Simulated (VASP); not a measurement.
# Zn16HSe15 (a cell with a defect) in VASP: settings compared, part 2 of 2

VASP 6.6.1. Earlier steps stand in the parts before.

**3. Single point, r2SCAN**

POSCAR

```
Zn16HSe15
1.0
   -5.6648850000      5.6648850000     -5.6648850000
    5.6648850000      5.6648850000      5.6648850000
    5.6648850000     -5.6648850000     -5.6648850000
Zn Se H
16 15 1
Direct
    0.0108889407      0.0014119315      0.0027458248
   -0.0132881389      0.2405748941      0.7392655479
   -0.0134434713      0.4891569800      0.4903729106
    0.0107134253      0.7528519194      0.2513361315
    0.2555129511     -0.0019206003      0.7437015862
    0.2893316915      0.2848349230      0.5348153740
    0.2554616469      0.4937540377      0.2484372603
    0.2307241461      0.7300825161     -0.0198366792
    0.4983695240      0.0374963366      0.4398583215
    0.4982604681      0.1912192580      0.2867811103
    0.4987845883      0.4964525389      0.0165931253
    0.4987322551      0.7671626364      0.7470643381
    0.7665667696     -0.0020730071      0.2480135581
    0.7414156705      0.2411047377     -0.0130836463
    0.7094424684      0.4950323941      0.7450985613
    0.7415277297      0.7370215955      0.4914518193
    0.0349083614      0.0181104469      0.2679866921
   -0.0014632920      0.2461135411     -0.0039071238
   -0.0369452467      0.4819038406      0.7317590908
   -0.0015595739      0.7460007841      0.4960158941
    0.2509258992     -0.0104407686     -0.0110216337
    0.2477796620      0.2517995777      0.7568445143
    0.2478318735      0.5069734407      0.5021426349
    0.2510413851      0.7392268215      0.2398647775
    0.4985205805      0.0093352771      0.7183092317
    0.4984731607      0.4681909368      0.2591916137
    0.4986329873      0.7454313243     -0.0042467600
    0.7459425552     -0.0130524297      0.4874057433
    0.7460813361      0.2372350348      0.2368639421
    0.7498161835      0.5029384762      0.0082589537
    0.7496635327      0.7582664013      0.7531156906
    0.4992647936      0.3607522047      0.6112916175
```

INCAR.step1

```
ALGO     = Normal         # electronic algorithm
EDIFF    = 1E-5           # SCF threshold, eV
ENCUT    = 440            # plane-wave cutoff, eV
GGA      = PE             # functional
GGA_COMPAT= F            
ISMEAR   = -1             # smearing method
LASPH    = T              # aspherical terms in the spheres
LCHARG   = F              # write CHGCAR
LREAL    = Auto         
LWAVE    = T              # write WAVECAR
NBANDS   = 164            # bands
NELECT   = 284.0        
NELM     = 120            # most SCF steps
PREC     = Accurate       # precision mode
SIGMA    = 0.01           # smearing width, eV
```

INCAR.step2

```
ALGO     = Normal         # electronic algorithm
EDIFF    = 1E-6           # SCF threshold, eV
ENCUT    = 440            # plane-wave cutoff, eV
GGA_COMPAT= F            
ISIF     = 2              # what is computed and relaxed
ISMEAR   = -1             # smearing method
ISTART   = 1            
LASPH    = T              # aspherical terms in the spheres
LCHARG   = F              # write CHGCAR
LMIXTAU  = T            
LREAL    = Auto         
LWAVE    = F              # write WAVECAR
METAGGA  = R2SCAN         # meta-GGA
NBANDS   = 164            # bands
NELECT   = 284.0        
NELM     = 120            # most SCF steps
PREC     = Accurate       # precision mode
SIGMA    = 0.01           # smearing width, eV
```

KPOINTS

```
Automatic mesh
0
Gamma
  1 1 1
  0.25 0.25 0.25
```

Potentials or basis: VASP PAW PBE potentials, release 64 (Zn, Se, H).

Command:

```console
cat potpaw_PBE.64/Zn/POTCAR potpaw_PBE.64/Se/POTCAR potpaw_PBE.64/H/POTCAR > POTCAR
cp INCAR.step1 INCAR
mpirun -np 1 vasp_std > vasp.out
cp INCAR.step2 INCAR
mpirun -np 1 vasp_std > vasp.out
```

OUTCAR:

```text
EDIFF = 1E-6
   ENCUT = 440
   ISIF = 2
   ISMEAR = -1
   ISTART = 1
   LASPH = T
   LREAL = Auto
   METAGGA = R2SCAN
   NELECT = 284.0
   NELM = 120
   PREC = Accurate

 ion  position               nearest neighbor table
   1  0.011  0.001  0.003-  21 2.44  18 2.47  31 2.47  17 2.48
   2  0.987  0.241  0.739-  28 2.44  18 2.46  22 2.47  19 2.48
   3  0.987  0.489  0.490-  29 2.44  20 2.46  23 2.47  19 2.48
   4  0.011  0.753  0.251-  24 2.44  20 2.47  30 2.47  17 2.48
   5  0.256  0.998  0.744-  25 2.45  21 2.45  20 2.48  22 2.48
   6  0.289  0.285  0.535-  32 1.71  23 2.45  22 2.45  17 2.58
[... 417 lines left out ...]
  Total        6.1535432     -1.4472927     -1.4489105     -0.0100795     -0.0830036     -0.0811470
  in kB       13.5582160     -3.1888468     -3.1924114     -0.0222083     -0.1828835     -0.1787927
  external PRESSURE =       2.3923192 kB  Pullay stress =       0.0000000 kB

 VOLUME and BASIS-vectors are now :
 -----------------------------------------------------------------------------
  energy-cutoff  :      440.00
  volume of cell :      727.17
      direct lattice vectors                 reciprocal lattice vectors
    -5.664885000  5.664885000 -5.664885000     0.000000000  0.088263045 -0.088263045
     5.664885000  5.664885000  5.664885000     0.088263045  0.088263045  0.000000000
     5.664885000 -5.664885000 -5.664885000     0.088263045  0.000000000 -0.088263045

 POSITION                                       TOTAL-FORCE (eV/Angst)
 -----------------------------------------------------------------------------------
     -0.03813      0.05413     -0.06924        -0.009589      0.008011     -0.024695
     -0.03893      2.76458     -8.41463        -0.019163     -0.007687     -0.001362
     -0.03981      5.58184     -5.59562        -0.015819      0.004615      0.008105
      5.62792      2.90172      2.78034        -0.010824      0.032809     -0.011595
      8.41954      2.88847     -0.00643         0.016712     -0.038702     -0.006992
      3.00419      0.22292     -3.05514         0.051795      0.004585     -0.007695
[... 24 lines left out ...]
      4.31505      4.27594     -4.21758        -0.000935     -0.017837     -0.007608
      2.67824      1.40900     -4.24755         0.063486      0.007374     -0.000428
 -----------------------------------------------------------------------------------
    total drift:                               -0.011845     -0.050619      0.020059

  FREE ENERGIE OF THE ION-ELECTRON SYSTEM (eV)
  ---------------------------------------------------
  free  energy   TOTEN  =      -380.8132009209 eV

  energy  without entropy=     -380.8132009209  energy(sigma->0) =     -380.81320092
```

OUTCAR.step1:

```text
EDIFF = 1E-5
   ENCUT = 440
   GGA = PE
   ISMEAR = -1
   LASPH = T
[... 448 lines left out ...]
      8.41954      2.88847     -0.00643         0.009445     -0.000491     -0.000459
      3.00419      0.22292     -3.05514        -0.017837     -0.004224      0.000031
[... 24 lines left out ...]
      4.31505      4.27594     -4.21758         0.001101      0.002323     -0.000499
      2.67824      1.40900     -4.24755         0.005668      0.005735     -0.000713
 -----------------------------------------------------------------------------------
    total drift:                               -0.001007     -0.003073      0.000966

  FREE ENERGIE OF THE ION-ELECTRON SYSTEM (eV)
  ---------------------------------------------------
  free  energy   TOTEN  =       -89.8135068613 eV

  energy  without entropy=      -89.8135068613  energy(sigma->0) =      -89.81350686
```

Wall time 28 min (1 thread of Intel Xeon 8259CL, shared host); peak memory 0.81 GiB.

What came out:

```yaml
Free_energy: -380.8132 eV
Largest_force: 0.118 eV/Å
```

Forces on the atoms (eV/Å):
```
Zn  -0.010  0.008 -0.025
Zn  -0.019 -0.008 -0.001
Zn  -0.016  0.005  0.008
Zn  -0.011  0.033 -0.012
Zn   0.017 -0.039 -0.007
Zn   0.052  0.005 -0.008
Zn   0.016  0.014  0.044
Zn   0.034  0.023 -0.033
Zn  -0.083  0.047  0.052
Zn  -0.075 -0.069 -0.059
Zn  -0.032 -0.003  0.006
Zn  -0.061 -0.010  0.000
Zn   0.033 -0.012  0.007
Zn   0.019 -0.035 -0.015
Zn   0.064 -0.010  0.012
Zn   0.018  0.014  0.041
Se  -0.028 -0.039  0.035
Se  -0.008  0.002 -0.003
Se  -0.018  0.022 -0.030
Se  -0.006  0.002  0.002
Se  -0.026 -0.035  0.016
Se   0.014  0.008  0.002
Se   0.011  0.006 -0.010
Se  -0.030 -0.013  0.038
Se   0.071 -0.056 -0.062
Se   0.080  0.063  0.052
Se   0.000  0.008  0.002
Se  -0.037  0.045 -0.023
Se  -0.033  0.024 -0.036
Se   0.001  0.010  0.016
Se  -0.001 -0.018 -0.008
H    0.063  0.007  0.000
```

Levels at points of the mesh, in eV from the Fermi level:
| k point | band 139 | band 140 | band 141 | band 142 | band 143 | band 144 | band 145 | band 146 |
| --- | --- | --- | --- | --- | --- | --- | --- | --- |
| (0.25, 0.25, 0.25) | -1.25 | -1.22 | -1.19 | -0.26 | 1.96 | 2.20 | 2.40 | 2.63 |

Caveat: the k points lie up to 0.78 Å⁻¹ apart; the cell carries a net charge on a neutralising background, which shifts energy and pressure; the cell is charged against a uniform background, so pressure and absolute levels hang on convention; the PAW data sets were made with another functional, which shifts forces and pressure a little.

**4. Single point, r2SCAN**

POSCAR

```
Zn16HSe15
1.0
   -5.6648850000      5.6648850000     -5.6648850000
    5.6648850000      5.6648850000      5.6648850000
    5.6648850000     -5.6648850000     -5.6648850000
Zn Se H
16 15 1
Direct
   -0.0126565078     -0.0082857080     -0.0117037583
    0.0028010282      0.2502692416      0.7511007449
   -0.0002400879      0.5068811583      0.5055016588
    0.0027069190      0.7486758781      0.2476414271
    0.2479300236     -0.0066668299      0.7437493977
    0.1993131259      0.2503274689      0.4966623666
    0.2458830438      0.5086219155      0.2467895637
    0.2467499343      0.7486035766      0.0035456710
    0.5207861504      0.0433557330      0.5216876633
    0.4955238857      0.2501585599      0.1998805349
    0.5046115739      0.5068675521      0.0007013706
    0.5046670087      0.7519663206      0.7494465924
    0.7428367354     -0.0066535795      0.2488477383
    0.7501715756      0.2502908977      0.0037255745
    0.7269753088      0.4558979438      0.7279330751
    0.7486183182      0.7519982250      0.5055620353
   -0.0068641485     -0.0050802067      0.2423504606
   -0.0009179652      0.2502169893      0.0000040650
   -0.0027500549      0.4978332993      0.7507343847
   -0.0049612578      0.7501045640      0.4958618419
    0.2412815307     -0.0052246221     -0.0061062664
    0.2546610494      0.2501271242      0.7523395953
    0.2486687648      0.5057015379      0.4977430999
    0.2660314470      0.7749850503      0.2668956521
    0.5023291519      0.0025104720      0.7506181419
    0.4968451288      0.5056921377      0.2495978711
    0.4950131842      0.7501000093     -0.0040849432
    0.7497246802      0.0025276097      0.5032556792
    0.7513710207      0.2501306574      0.2556192727
    0.7498658492      0.4978727575     -0.0017713669
    0.7413494910      0.7250888643      0.7422138714
    0.5646437926      0.2496238634      0.5657049237
```

INCAR.step1

```
SYSTEM = Zn16HSe15
ALGO = Normal
EDIFF = 1E-5
ENCUT = 440
GGA = PE
GGA_COMPAT = .False.
ISMEAR = -1
LASPH = .True.
LCHARG = .False.
LREAL = Auto
LWAVE = .True.
NBANDS = 164
NELECT = 282.0
NELM = 120
PREC = Accurate
SIGMA = 0.01
```

INCAR.step2

```
SYSTEM = Zn16HSe15
ALGO = Normal
EDIFF = 1E-6
ENCUT = 440
GGA_COMPAT = .False.
ISIF = 2
ISMEAR = -1
ISTART = 1
LASPH = .True.
LCHARG = .False.
LMIXTAU = .True.
LREAL = Auto
LWAVE = .False.
METAGGA = R2SCAN
NBANDS = 164
NELECT = 282.0
NELM = 120
PREC = Accurate
SIGMA = 0.01
```

KPOINTS is that of step 3.

Command:

```console
cat potpaw_PBE.64/Zn/POTCAR potpaw_PBE.64/Se/POTCAR potpaw_PBE.64/H/POTCAR > POTCAR
cp INCAR.step1 INCAR
mpirun -np 1 vasp_std > vasp.out
cp INCAR.step2 INCAR
mpirun -np 1 vasp_std > vasp.out
```

Run time: 31 min. Hardware: 1 thread of Intel Xeon 8259CL, shared host; peak memory 0.82 GiB.

Results (log left out):

* Free energy: -386.1156 eV
* Largest force: 0.104 eV/Å

Forces in eV/Å, atoms in the order of the input:
```
Zn   0.003 -0.004 -0.037
Zn   0.007 -0.003 -0.021
Zn  -0.004  0.011  0.020
Zn  -0.005 -0.005  0.014
Zn   0.015 -0.017  0.006
Zn   0.056 -0.054  0.068
Zn   0.003 -0.003 -0.032
Zn  -0.004  0.005  0.019
Zn  -0.018 -0.032 -0.056
Zn  -0.059  0.064  0.044
Zn   0.020 -0.011  0.003
Zn   0.007 -0.006  0.014
Zn  -0.007  0.008  0.023
Zn  -0.016  0.023  0.012
Zn   0.026  0.012 -0.061
Zn  -0.012 -0.002  0.019
Se   0.047  0.017 -0.021
Se  -0.002 -0.001  0.007
Se  -0.014 -0.005 -0.007
Se   0.001  0.003 -0.022
Se   0.017  0.049 -0.022
Se  -0.021  0.024  0.036
Se  -0.016 -0.050 -0.023
Se  -0.034 -0.032  0.040
Se   0.012  0.002 -0.006
Se  -0.052 -0.015 -0.021
Se   0.001  0.001 -0.021
Se   0.000  0.013 -0.005
Se   0.019 -0.019  0.041
Se  -0.006 -0.012 -0.005
Se   0.033  0.033  0.043
H    0.004  0.007 -0.051
```

Levels at points of the mesh, in eV from the Fermi level:
| k point | band 137 | band 138 | band 139 | band 140 | band 141 | band 142 | band 143 | band 144 | band 145 | band 146 |
| --- | --- | --- | --- | --- | --- | --- | --- | --- | --- | --- |
| (0.25, 0.25, 0.25) | -0.34 | -0.30 | -0.27 | -0.26 | -0.25 | 2.94 | 3.10 | 3.30 | 3.55 | 3.69 |

Caveat: the k points lie up to 0.78 Å⁻¹ apart; the cell carries a net charge on a neutralising background, which shifts energy and pressure; the cell is charged against a uniform background, so pressure and absolute levels hang on convention; the PAW data sets were made with another functional, which shifts forces and pressure a little.
